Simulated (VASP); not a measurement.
# ZrTa (P4/mmm) in VASP: a series of runs

Runs on ZrTa. Level: PBE. Tasks: relaxation of cell and atoms, single point.

Everything below comes from runs of VASP 6.6.1. Logs are shortened: lines on timing, memory, paths and dates and some standing lists are left out, and cuts for length are marked.

## Step 1: The cell of the first run

Symmetry: P4/mmm, No. 123, tetragonal system. The conventional cell has a = 2.916 Å, b = 2.916 Å, c = 3.983 Å, α = 90.00°, β = 90.00°, γ = 90.00°. Zr (site symmetry 4/mmm) has 8 Ta at 2.87 Å and 4 Zr at 2.92 Å within 3.8 Å. Ta (site symmetry 4/mmm) has 8 Zr at 2.87 Å and 4 Ta at 2.92 Å within 3.8 Å.

The cell was generated, and may not be a known phase.

## Step 2: Relaxation of cell and atoms, PBE

File INCAR:

```
SYSTEM = ZrTa
  ALGO = Normal
  EDIFF = 1E-7
  EDIFFG = -0.04
  ENCUT = 500
  GGA = PE
  GGA_COMPAT = .False.
  IBRION = 2
  ISIF = 3
  ISMEAR = 0
  LASPH = .True.
  LCHARG = .False.
  LREAL = .False.
  LWAVE = .False.
  NELM = 120
  NELMIN = 4
  NSW = 90
  PREC = Accurate
  SIGMA = 0.1
```

File KPOINTS:

```
k-points
0
Gamma
  6 6 4
  0 0 0
```

File POSCAR:

```
ZrTa
1.0
    2.9161036100      0.0000000000      0.0000000000
    0.0000000000      2.9161036100      0.0000000000
    0.0000000000      0.0000000000      3.9830752500
Zr Ta
1 1
Direct
    0.5000000000      0.5000000000      0.5000000000
    0.0000000000      0.0000000000      0.0000000000
```

Potentials or basis: VASP PAW PBE potentials, release 64 (Zr_sv, Ta_pv).

Launch:

```bash
> cat potpaw_PBE.64/Zr_sv/POTCAR potpaw_PBE.64/Ta_pv/POTCAR > POTCAR
> mpirun -np 1 vasp_std > vasp.out
```

OUTCAR:

```text
SYSTEM = ZrTa
   EDIFF = 1E-7
   EDIFFG = -0.04
   ENCUT = 500
   GGA = PE
   IBRION = 2
   ISIF = 3
   ISMEAR = 0
   LASPH = .True.
   LREAL = .False.
   NELM = 120
   NELMIN = 4
   NSW = 90
   PREC = Accurate

 ion  position               nearest neighbor table
   1  0.500  0.500  0.500-   2 2.87   2 2.87   2 2.87   2 2.87   2 2.87   2 2.87   2 2.87   2 2.87

   2  0.000  0.000  0.000-   1 2.87   1 2.87   1 2.87   1 2.87   1 2.87   1 2.87   1 2.87   1 2.87

  LATTYP: Found a simple tetragonal cell.
 ALAT       =     2.9161036100
 C/A-ratio  =     1.3658894822

  Lattice vectors:

 A1 = (   2.9161036100,   0.0000000000,   0.0000000000)
 A2 = (   0.0000000000,   2.9161036100,   0.0000000000)
 A3 = (   0.0000000000,   0.0000000000,   3.9830752500)

Analysis of symmetry for initial positions (statically):
=====================================================================
 Subroutine PRICEL returns:
 Original cell was already a primitive cell.

 Routine SETGRP: Setting up the symmetry group for a
 simple tetragonal supercell.

 Subroutine GETGRP returns: Found 16 space group operations
 (whereof 16 operations were pure point group operations)
 out of a pool of 16 trial point group operations.

The static configuration has the point symmetry D_4h.

Analysis of symmetry for dynamics (positions and initial velocities):
=====================================================================
 Subroutine PRICEL returns:
 Original cell was already a primitive cell.

 Routine SETGRP: Setting up the symmetry group for a
 simple tetragonal supercell.

 Subroutine GETGRP returns: Found 16 space group operations
 (whereof 16 operations were pure point group operations)
 out of a pool of 16 trial point group operations.

The dynamic configuration has the point symmetry D_4h.

 Subroutine INISYM returns: Found 16 space group operations
 (whereof 16 operations are pure point group operations),
 and found     1 'primitive' translations

----------------------------------------------------------------------------------------

                                     Primitive cell

  volume of cell :      33.8707

  direct lattice vectors                    reciprocal lattice vectors
     2.916103610  0.000000000  0.000000000     0.342923344  0.000000000  0.000000000
     0.000000000  2.916103610  0.000000000     0.000000000  0.342923344  0.000000000
     0.000000000  0.000000000  3.983075250     0.000000000  0.000000000  0.251062292

  length of vectors
     2.916103610  2.916103610  3.983075250     0.342923344  0.342923344  0.251062292

  position of ions in fractional coordinates (direct lattice)
     0.500000000  0.500000000  0.500000000
     0.000000000  0.000000000  0.000000000

  ion indices of the primitive-cell ions
   primitive index   ion index
                 1           1
                 2           2

----------------------------------------------------------------------------------------

 KPOINTS: k-points

Automatic generation of k-mesh.
 Grid dimensions read from file:
 generate k-points for:    6    6    4

 Generating k-lattice:

  Cartesian coordinates                     Fractional coordinates (reciprocal lattice)
     0.057153891  0.000000000  0.000000000     0.166666667  0.000000000  0.000000000
     0.000000000  0.057153891  0.000000000     0.000000000  0.166666667  0.000000000
     0.000000000  0.000000000  0.062765573     0.000000000  0.000000000  0.250000000

  Length of vectors
     0.057153891  0.057153891  0.062765573

  Shift w.r.t. Gamma in fractional coordinates (k-lattice)
     0.000000000  0.000000000  0.000000000

 Subroutine IBZKPT returns following result:
 ===========================================

 Found     30 irreducible k-points:

 Following reciprocal coordinates:
            Coordinates               Weight
  0.000000  0.000000  0.000000      1.000000
  0.166667  0.000000  0.000000      4.000000
  0.333333  0.000000  0.000000      4.000000
  0.500000  0.000000  0.000000      2.000000
  0.166667  0.166667  0.000000      4.000000
  0.333333  0.166667  0.000000      8.000000
[... 16 lines left out ...]
  0.333333  0.000000  0.500000      4.000000
  0.500000  0.000000  0.500000      2.000000
 [... further k-points ...]
   k-points           NKPTS =     30   k-points in BZ     NKDIM =     30   number of bands    NBANDS=     15
   number of dos      NEDOS =    301   number of ions     NIONS =      2
   total plane-waves  NPLWV =  17280
   dimension x,y,z NGX =    24 NGY =   24 NGZ =   30
   dimension x,y,z NGXF=    48 NGYF=   48 NGZF=   60
   ions per type =               1   1
   NGX,Y,Z   is equivalent  to a cutoff of  13.68, 13.68, 12.52 a.u.
   NGXF,Y,Z  is equivalent  to a cutoff of  27.36, 27.36, 25.04 a.u.
 SYSTEM =  ZrTa
   PREC   = accura    normal or accurate (medium, high low for compatibility)
   ISTART =      0    job   : 0-new  1-cont  2-samecut
   ICHARG =      2    charge: 1-file 2-atom 10-const
   ISPIN  =      1    spin polarized calculation?
   LNONCOLLINEAR =      F non collinear calculations
   LSORBIT =      F    spin-orbit coupling
   LASPH  =      T    aspherical Exc in radial PAW
   ENCUT  =  500.0 eV  36.75 Ry    6.06 a.u.   5.32  5.32  7.26*2*pi/ulx,y,z
   NELM   =    120;   NELMIN=  4; NELMDL= -5     # of ELM steps
   EDIFF  = 0.1E-06   stopping-criterion for ELM
   LREAL  =      F    real-space projection
   EDIFFG = -.4E-01   stopping-criterion for IOM
   NSW    =     90    number of steps for IOM
   IBRION =      2    ionic relax: 0-MD 1-quasi-New 2-CG
   NFREE  =      1    steps in history (QN), initial steepest desc. (CG)
   ISIF   =      3    stress and relaxation
   ISYM   =      2    0-nonsym 1-usesym 2-fastsym
   POTIM  = 0.5000    time-step for ionic-motion
   TEBEG  =    0.0;   TEEND  =   0.0 temperature during run
   PSTRESS=    0.0 pullay stress
   NELECT =      23.0000    total number of electrons
   NUPDOWN=      -1.0000    fix difference up-down
   EMIN   =  10.00;   EMAX   =-10.00  energy-range for DOS
   EFERMI =   0.00;   METHOD = LEGACY
   ISMEAR =     0;   SIGMA  =   0.10  broadening in eV -4-tet -1-fermi 0-gaus
   EFERMI_NEDOS =   21; number of points for ismear=-14 and -15
   IALGO  =     38    algorithm
   IMIX   =      4    mixing-type and parameters
     AMIX     =   0.40;   BMIX     =  1.00
     AMIX_MAG =   1.60;   BMIX_MAG =  1.00
  volume/ion in A,a.u.               =      16.94       114.29
  Fermi-wavevector in a.u.,A,eV,Ry     =   1.438940  2.719202 28.171514  2.070548
  Thomas-Fermi vector in A             =   2.557851
   LORBIT       =      0    0 simple, 1 ext, 2 COOP (PROOUT), +10 PAW based schemes
   GGA     = PE    functional components
   LHFCALC =     F    Hartree Fock is set to
   AEXX    =    0.0000 exact exchange contribution
   IVDW    =     0    specifies the selected vdW correction
   LEPSILON=     F    determine dielectric tensor
   LRPA    =     F    only Hartree local field effects (RPA)
 conjugate gradient relaxation of ions
 non-spin polarized calculation
 Gauss-broadening in eV      SIGMA  =   0.10
  energy-cutoff  :      500.00
  volume of cell :       33.87
 maximum number of plane-waves:       876
 NGX is ok and might be reduce to    24

--------------------------------------- Ionic step        1  -------------------------------------------

 number of electron      23.0000001 magnetization

 Free energy of the ion-electron system (eV)
  ---------------------------------------------------
  ext. energy  EPLUGINS =         0.00000000
  ---------------------------------------------------
  free energy    TOTEN  =       -19.05140134 eV

  energy without entropy =      -19.03001460  energy(sigma->0) =      -19.04070797

------------------------ aborting loop because EDIFF is reached ----------------------------------------

  FORCE on cell =-STRESS in cart. coord.  units (eV):
  Direction    XX          YY          ZZ          XY          YZ          ZX
  --------------------------------------------------------------------------------------
  -------------------------------------------------------------------------------------
  Total        8.0447633      8.0447633      8.3876554      0.0000000      0.0000000      0.0000000
  in kB      380.5392331    380.5392331    396.7589676      0.0000000      0.0000000      0.0000000
  external PRESSURE =     385.9458113 kB  Pullay stress =       0.0000000 kB
[... 89 lines left out ...]
  FREE ENERGIE OF THE ION-ELECTRON SYSTEM (eV)
  ---------------------------------------------------
  free  energy   TOTEN  =       -19.8534433212 eV

  energy  without entropy=      -19.8418392306  energy(sigma->0) =      -19.84764128

[... ionic steps 4 to 11 ...]

--------------------------------------- Ionic step       12  -------------------------------------------

 number of electron      23.0000004 magnetization

------------------------ aborting loop because EDIFF is reached ----------------------------------------
[... 67 lines left out ...]
--------------------------------------- Ionic step       14  -------------------------------------------

 number of electron      23.0000003 magnetization

 Free energy of the ion-electron system (eV)
  ---------------------------------------------------
  ext. energy  EPLUGINS =         0.00000000
  ---------------------------------------------------
  free energy    TOTEN  =       -19.93102082 eV

  energy without entropy =      -19.91193223  energy(sigma->0) =      -19.92147652

 E-fermi :   7.4451     XC(G=0): -11.8284

 val. band max:        7.4261854244   @ k =   0.5000   0.3333   0.5000
 cond. band min:       7.4808882997   @ k =   0.5000   0.0000   0.5000
 fundamental gap:      0.0547028753
 Fermi energy:         7.4450699144

 k-point     1 :       0.0000    0.0000    0.0000
  band No.  band energies     occupation
      1     -40.8291      2.00000
      2     -26.5962      2.00000
      3     -26.2329      2.00000
      4     -26.2329      2.00000
      5     -18.8234      2.00000
      6     -18.2644      2.00000
      7     -18.2644      2.00000
      8       0.6920      2.00000
      9       3.9374      2.00000
     10       4.9822      2.00000
     11       7.0602      2.00000
     12       8.9158      0.00000
     13       9.2359      0.00000
     14       9.3236      0.00000
[... 401 lines left out ...]
      2     -26.9656      2.00000
      3     -26.5071      2.00000
      4     -26.1677      2.00000
      5     -19.5213      2.00000
      6     -18.6768      2.00000
      7     -18.1464      2.00000
      8       3.4462      2.00000
      9       4.2514      2.00000
     10       6.8862      2.00000
     11       7.4809      0.61247
     12       8.4204      0.00000
     13       9.0703      0.00000
     14       9.1802      0.00000
     15       9.4429      0.00000

 [... further k-points ...]
[... 5 lines left out ...]
  --------------------------------------------------------------------------------------
  -------------------------------------------------------------------------------------
  Total       -0.0217850     -0.0217850     -0.0346481      0.0000000      0.0000000      0.0000000
  in kB       -0.8539482     -0.8539482     -1.3581676      0.0000000      0.0000000      0.0000000
  external PRESSURE =      -1.0220213 kB  Pullay stress =       0.0000000 kB
[... 17 lines left out ...]
  FREE ENERGIE OF THE ION-ELECTRON SYSTEM (eV)
  ---------------------------------------------------
  free  energy   TOTEN  =       -19.9310208158 eV

  energy  without entropy=      -19.9119322339  energy(sigma->0) =      -19.92147652

 reached required accuracy - stopping structural energy minimisation
```

It took 2.1 min on 1 thread of Intel Xeon 8481C, shared host; peak memory 0.16 GiB.

Results:

| Item | Value |
| --- | --- |
| Free energy | -19.9310 eV |
| Relaxed volume | 20.44 Å³/atom |
| Relaxed cell | a = 2.887 Å, b = 2.887 Å, c = 4.903 Å, α = 90.00°, β = 90.00°, γ = 90.00° |
| Space group after relaxing (to 0.1 Å) | P4/mmm (No. 123) |
| Energy gained by relaxing | 439.8 meV/atom |
| Ionic steps | 14 |
| Pressure after relaxing | -0.1 GPa |
| Band gap on the k mesh | zero (an odd number of electrons rules out a gap without spin polarisation) |

The path:
```csv
step,energy change (eV),largest force (eV/Å),pressure (GPa),volume (Å³)
1,0.0000,0.0000,38.59,33.87
2,0.8178,0.0000,-24.12,58.06
3,-0.8020,0.0000,-2.30,42.29
4,-0.8072,0.0000,-0.36,41.67
5,-0.8073,0.0000,0.19,41.50
6,-0.8087,0.0000,0.14,41.50
7,-0.8126,0.0000,0.05,41.49
8,-0.8277,0.0000,-0.12,41.44
9,-0.8560,0.0000,-0.42,41.20
10,-0.7855,0.0000,2.64,40.20
11,-0.8645,0.0000,-0.23,41.11
12,-0.8736,0.0000,0.18,40.72
13,-0.8789,0.0000,-0.16,40.93
14,-0.8796,0.0000,-0.10,40.87
```

Final structure:
```cif
data_structure
_symmetry_space_group_name_H-M 'P 1'
_symmetry_Int_Tables_number 1
_cell_length_a 2.8873
_cell_length_b 2.8873
_cell_length_c 4.9030
_cell_angle_alpha 90.000
_cell_angle_beta 90.000
_cell_angle_gamma 90.000
_cell_volume 40.87
loop_
_atom_site_label
_atom_site_type_symbol
_atom_site_fract_x
_atom_site_fract_y
_atom_site_fract_z
_atom_site_occupancy
Zr1 Zr 0.50000 0.50000 0.50000 1
Ta1 Ta 0.00000 0.00000 0.00000 1
```

Levels at points of the mesh, in eV from the Fermi level:
| k point | band 9 | band 10 | band 11 | band 12 | band 13 | band 14 |
| --- | --- | --- | --- | --- | --- | --- |
| (0.00, 0.00, 0.00) | -3.51 | -2.46 | -0.38 | 1.47 | 1.79 | 1.88 |
| (0.50, 0.00, 0.00) | -1.66 | -1.40 | -1.28 | -0.38 | -0.14 | 2.25 |
| (0.50, 0.50, 0.00) | -3.52 | -2.51 | -2.51 | 4.32 | 4.75 | 4.90 |
| (0.00, 0.00, 0.50) | -3.81 | -1.85 | -1.26 | -0.16 | 0.26 | 3.16 |
| (0.50, 0.00, 0.50) | -3.19 | -0.56 | 0.04 | 0.98 | 1.63 | 1.74 |
| (0.50, 0.50, 0.50) | -2.62 | -0.59 | -0.59 | -0.35 | -0.35 | 1.49 |

Caveat: the k points lie up to 0.36 Å⁻¹ apart in the final cell, too coarse for converged energies and pressures of a metal; the volume moved by over 15 % at a fixed basis, so the end points are rough; spin-orbit coupling is left out, which moves the levels of the heavy elements.

(Continued in part 2 of 2.)

The gap in the log of VASP goes by the Fermi energy; the results here count the filled bands.